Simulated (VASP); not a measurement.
# Hf (I4/mmm) in VASP: single point with LDA

Aim: the single point of Hf with LDA.

All numbers are computed with VASP 6.6.1; they aren't measurements. Logs are shortened: lines on timing, memory, paths and dates and some standing lists are left out, and cuts for length are marked.

### 1 The cell of the first run

Symmetry: I4/mmm, No. 139, tetragonal system. The conventional cell has a = 3.053 Å, b = 3.053 Å, c = 6.068 Å, α = 90.00°, β = 90.00°, γ = 90.00°. Hf (site symmetry 4/mmm) has 12 Hf at 3.05 to 3.72 Å within 4.0 Å.

### 2 Single point, LDA

The input, INCAR:

```
SYSTEM = Hf
ALGO = Normal ; EDIFF = 1E-6
ENCUT = 500 ; GGA_COMPAT = .False.
ISIF = 2 ; ISMEAR = 1
LASPH = .True. ; LCHARG = .False.
LREAL = .False. ; LWAVE = .False.
NBANDS = 11 ; NELM = 120
PREC = Accurate ; SIGMA = 0.1
```

The input, KPOINTS:

```
k-points
0
Gamma
  11 11 11
  0 0 0
```

The input, POSCAR:

```
Hf
1.0
   -1.5265120000      1.5265120000      3.0340320000
    1.5265120000     -1.5265120000      3.0340320000
    1.5265120000      1.5265120000     -3.0340320000
Hf
1
Direct
    0.0000000000      0.0000000000      0.0000000000
```

Potentials or basis: VASP PAW LDA potentials, release 64 (Hf_pv).

Started as:

```sh
> cat potpaw_LDA.64/Hf_pv/POTCAR > POTCAR
> mpirun -np 1 vasp_std > vasp.out
```

OUTCAR:

```text
SYSTEM = Hf
   EDIFF = 1E-6
   ENCUT = 500
   ISIF = 2
   ISMEAR = 1
   LASPH = .True.
   LREAL = .False.
   NELM = 120
   PREC = Accurate

 ion  position               nearest neighbor table
   1  0.000  0.000  0.000-

  LATTYP: Found a body centered tetragonal cell.
 ALAT       =     3.0530240000
 C/A-ratio  =     1.9875585649

  Lattice vectors:

 A1 = (  -1.5265120000,   1.5265120000,   3.0340320000)
 A2 = (   1.5265120000,  -1.5265120000,   3.0340320000)
 A3 = (   1.5265120000,   1.5265120000,  -3.0340320000)

Analysis of symmetry for initial positions (statically):
=====================================================================
 Subroutine PRICEL returns:
 Original cell was already a primitive cell.

 Routine SETGRP: Setting up the symmetry group for a
 body centered tetragonal supercell.

 Subroutine GETGRP returns: Found 16 space group operations
 (whereof 16 operations were pure point group operations)
 out of a pool of 16 trial point group operations.

The static configuration has the point symmetry D_4h.

Analysis of symmetry for dynamics (positions and initial velocities):
=====================================================================
 Subroutine PRICEL returns:
 Original cell was already a primitive cell.

 Routine SETGRP: Setting up the symmetry group for a
 body centered tetragonal supercell.

 Subroutine GETGRP returns: Found 16 space group operations
 (whereof 16 operations were pure point group operations)
 out of a pool of 16 trial point group operations.

The dynamic configuration has the point symmetry D_4h.

 Subroutine INISYM returns: Found 16 space group operations
 (whereof 16 operations are pure point group operations),
 and found     1 'primitive' translations

----------------------------------------------------------------------------------------

                                     Primitive cell

  volume of cell :      28.2801

  direct lattice vectors                    reciprocal lattice vectors
    -1.526512000  1.526512000  3.034032000     0.000000000  0.327544101  0.164797207
     1.526512000 -1.526512000  3.034032000     0.327544101  0.000000000  0.164797207
     1.526512000  1.526512000 -3.034032000     0.327544101  0.327544101  0.000000000

  length of vectors
     3.723684727  3.723684727  3.723684727     0.366665048  0.366665048  0.463217309

  position of ions in fractional coordinates (direct lattice)
     0.000000000  0.000000000  0.000000000

  ion indices of the primitive-cell ions
   primitive index   ion index
                 1           1

----------------------------------------------------------------------------------------

 KPOINTS: k-points

Automatic generation of k-mesh.
 Grid dimensions read from file:
 generate k-points for:   11   11   11

 Generating k-lattice:

  Cartesian coordinates                     Fractional coordinates (reciprocal lattice)
     0.000000000  0.029776736  0.014981564     0.090909091  0.000000000  0.000000000
     0.029776736  0.000000000  0.014981564     0.000000000  0.090909091  0.000000000
     0.029776736  0.029776736  0.000000000     0.000000000  0.000000000  0.090909091

  Length of vectors
     0.033333186  0.033333186  0.042110664

  Shift w.r.t. Gamma in fractional coordinates (k-lattice)
     0.000000000  0.000000000  0.000000000

 Subroutine IBZKPT returns following result:
 ===========================================

 Found    126 irreducible k-points:

 Following reciprocal coordinates:
            Coordinates               Weight
  0.000000  0.000000  0.000000      1.000000
  0.090909  0.000000  0.000000      8.000000
  0.181818  0.000000 -0.000000      8.000000
  0.272727  0.000000 -0.000000      8.000000
  0.363636  0.000000 -0.000000      8.000000
  0.454545  0.000000 -0.000000      8.000000
[... 16 lines left out ...]
 -0.272727  0.181818  0.000000     16.000000
 -0.181818  0.181818  0.000000      4.000000
 [... further k-points ...]
   k-points           NKPTS =    126   k-points in BZ     NKDIM =    126   number of bands    NBANDS=     11
   number of dos      NEDOS =    301   number of ions     NIONS =      1
   total plane-waves  NPLWV =  21952
   dimension x,y,z NGX =    28 NGY =   28 NGZ =   28
   dimension x,y,z NGXF=    56 NGYF=   56 NGZF=   56
   ions per type =               1
   NGX,Y,Z   is equivalent  to a cutoff of  12.50, 12.50, 12.50 a.u.
   NGXF,Y,Z  is equivalent  to a cutoff of  25.00, 25.00, 25.00 a.u.
 SYSTEM =  Hf
   PREC   = accura    normal or accurate (medium, high low for compatibility)
   ISTART =      0    job   : 0-new  1-cont  2-samecut
   ICHARG =      2    charge: 1-file 2-atom 10-const
   ISPIN  =      1    spin polarized calculation?
   LNONCOLLINEAR =      F non collinear calculations
   LSORBIT =      F    spin-orbit coupling
   LASPH  =      T    aspherical Exc in radial PAW
   ENCUT  =  500.0 eV  36.75 Ry    6.06 a.u.   6.79  6.79  6.79*2*pi/ulx,y,z
   NELM   =    120;   NELMIN=  2; NELMDL= -5     # of ELM steps
   EDIFF  = 0.1E-05   stopping-criterion for ELM
   LREAL  =      F    real-space projection
   EDIFFG = 0.1E-04   stopping-criterion for IOM
   NSW    =      0    number of steps for IOM
   IBRION =     -1    ionic relax: 0-MD 1-quasi-New 2-CG
   NFREE  =      0    steps in history (QN), initial steepest desc. (CG)
   ISIF   =      2    stress and relaxation
   ISYM   =      2    0-nonsym 1-usesym 2-fastsym
   POTIM  = 0.5000    time-step for ionic-motion
   TEBEG  =    0.0;   TEEND  =   0.0 temperature during run
   PSTRESS=    0.0 pullay stress
   NELECT =      10.0000    total number of electrons
   NUPDOWN=      -1.0000    fix difference up-down
   EMIN   =  10.00;   EMAX   =-10.00  energy-range for DOS
   EFERMI =   0.00;   METHOD = LEGACY
   ISMEAR =     1;   SIGMA  =   0.10  broadening in eV -4-tet -1-fermi 0-gaus
   EFERMI_NEDOS =   21; number of points for ismear=-14 and -15
   IALGO  =     38    algorithm
   IMIX   =      4    mixing-type and parameters
     AMIX     =   0.40;   BMIX     =  1.00
     AMIX_MAG =   1.60;   BMIX_MAG =  1.00
  volume/ion in A,a.u.               =      28.28       190.84
  Fermi-wavevector in a.u.,A,eV,Ry     =   1.157661  2.187662 18.234234  1.340178
  Thomas-Fermi vector in A             =   2.294270
   LORBIT       =      0    0 simple, 1 ext, 2 COOP (PROOUT), +10 PAW based schemes
   GGA     = CA    functional components
   LHFCALC =     F    Hartree Fock is set to
   AEXX    =    0.0000 exact exchange contribution
   IVDW    =     0    specifies the selected vdW correction
   LEPSILON=     F    determine dielectric tensor
   LRPA    =     F    only Hartree local field effects (RPA)
 non-spin polarized calculation
 Methfessel and Paxton  Order N= 1 SIGMA  =   0.10
  energy-cutoff  :      500.00
  volume of cell :       28.28
 maximum number of plane-waves:       735
   NGX = 13   NGY = 13   NGZ = 13

 number of electron      10.0000000 magnetization

 Free energy of the ion-electron system (eV)
  ---------------------------------------------------
  ext. energy  EPLUGINS =         0.00000000
  ---------------------------------------------------
  free energy    TOTEN  =        -9.77771467 eV

  energy without entropy =       -9.77743301  energy(sigma->0) =       -9.77762078

 E-fermi :   2.9242     XC(G=0): -10.4078

 val. band max:        2.9208471007   @ k =   0.2727   0.0909   0.0909
 cond. band min:       2.9409848487   @ k =   0.1818   0.0909   0.0000
 fundamental gap:      0.0201377480
 Fermi energy:         2.9241589221

 k-point     1 :       0.0000    0.0000    0.0000
  band No.  band energies     occupation
      1     -27.6297      2.00000
      2     -27.4203      2.00000
      3     -27.4203      2.00000
      4      -3.2055      2.00000
      5       2.4604      2.00000
      6       3.5845     -0.00000
      7       5.8697      0.00000
      8       5.8697      0.00000
      9       8.2755      0.00000
     10      13.4740      0.00000
     11      14.5159      0.00000

 k-point     2 :       0.0909    0.0000    0.0000
  band No.  band energies     occupation
      1     -27.6325      2.00000
      2     -27.4703      2.00000
      3     -27.4174      2.00000
      4      -2.9684      2.00000
      5       2.5845      2.00002
      6       3.6620     -0.00000
      7       5.5083      0.00000
      8       5.9625      0.00000
      9       8.0110      0.00000
     10      13.8296      0.00000
     11      14.4948      0.00000

 k-point     3 :       0.1818    0.0000   -0.0000
  band No.  band energies     occupation
      1     -27.6457      2.00000
      2     -27.5963      2.00000
      3     -27.4096      2.00000
      4      -2.3010      2.00000
      5       2.8440      1.98091
      6       3.7413     -0.00000
      7       5.0405      0.00000
      8       6.1999      0.00000
      9       7.4163      0.00000
     10      14.2202      0.00000
     11      14.4905      0.00000

 k-point     4 :       0.2727    0.0000   -0.0000
  band No.  band energies     occupation
      1     -27.7795      2.00000
      2     -27.6403      2.00000
      3     -27.3994      2.00000
      4      -1.3421      2.00000
      5       3.0157     -0.02799
      6       3.3432     -0.00000
      7       5.5969      0.00000
      8       6.2924      0.00000
      9       7.0278      0.00000
     10      13.1734      0.00000
     11      13.8376      0.00000
[... 239 lines left out ...]
 k-point    22 :      -0.3636    0.1818    0.0000
  band No.  band energies     occupation
      1     -27.9039      2.00000
      2     -27.6251      2.00000
      3     -27.5590      2.00000
      4       0.0483      2.00000
      5       2.8842      1.62041
      6       3.9259     -0.00000
      7       4.8266     -0.00000
      8       6.3728      0.00000
      9       6.7279      0.00000
     10      12.9430      0.00000
     11      14.4799      0.00000

 k-point    23 :      -0.2727    0.1818    0.0000
  band No.  band energies     occupation
      1     -27.7542      2.00000
      2     -27.6198      2.00000
      3     -27.5698      2.00000
      4      -0.9295      2.00000
      5       3.5766     -0.00000
      6       4.0439     -0.00000
      7       5.0543      0.00000
      8       5.5261      0.00000
      9       5.8437      0.00000
     10      14.4862      0.00000
     11      14.8986      0.00000

 k-point    24 :      -0.1818    0.1818    0.0000
  band No.  band energies     occupation
      1     -27.6206      2.00000
      2     -27.6004      2.00000
      3     -27.5712      2.00000
      4      -1.7449      2.00000
      5       3.6584     -0.00000
      6       4.3440     -0.00000
      7       4.5088     -0.00000
      8       5.3400      0.00000
      9       6.2830      0.00000
     10      14.4932      0.00000
     11      16.1474      0.00000

 [... further k-points ...]
[... 5 lines left out ...]
  --------------------------------------------------------------------------------------
  -------------------------------------------------------------------------------------
  Total       -3.0501865     -3.0501865     -4.6288719      0.0000000      0.0000000     -0.0000000
  in kB     -172.8050334   -172.8050334   -262.2437554      0.0000000      0.0000000     -0.0000000
  external PRESSURE =    -202.6179407 kB  Pullay stress =       0.0000000 kB

 VOLUME and BASIS-vectors are now :
 -----------------------------------------------------------------------------
  energy-cutoff  :      500.00
  volume of cell :       28.28
      direct lattice vectors                 reciprocal lattice vectors
    -1.526512000  1.526512000  3.034032000     0.000000000  0.327544101  0.164797207
     1.526512000 -1.526512000  3.034032000     0.327544101  0.000000000  0.164797207
     1.526512000  1.526512000 -3.034032000     0.327544101  0.327544101  0.000000000

 POSITION                                       TOTAL-FORCE (eV/Angst)
 -----------------------------------------------------------------------------------
      0.00000      0.00000      0.00000         0.000000      0.000000      0.000000
 -----------------------------------------------------------------------------------
    total drift:                               -0.000000     -0.000000     -0.000000

  FREE ENERGIE OF THE ION-ELECTRON SYSTEM (eV)
  ---------------------------------------------------
  free  energy   TOTEN  =        -9.7777146716 eV

  energy  without entropy=       -9.7774330060  energy(sigma->0) =       -9.77762078
```

Wall time 31 s (1 thread of Intel Xeon 8481C, shared host); peak memory 0.16 GiB.

Results:

| Item | Value |
| --- | --- |
| Free energy | -9.7777 eV |
| Pressure | -20.3 GPa |
| Band gap on the k mesh | zero (bands 5 and 6 overlap by 1.36 eV) |

Caveat: the stress differs along the axes, from -26 to -17 GPa; spin-orbit coupling is left out, which moves the levels of the heavy elements.

The gap in the log of VASP goes by the Fermi energy; the results here count the filled bands.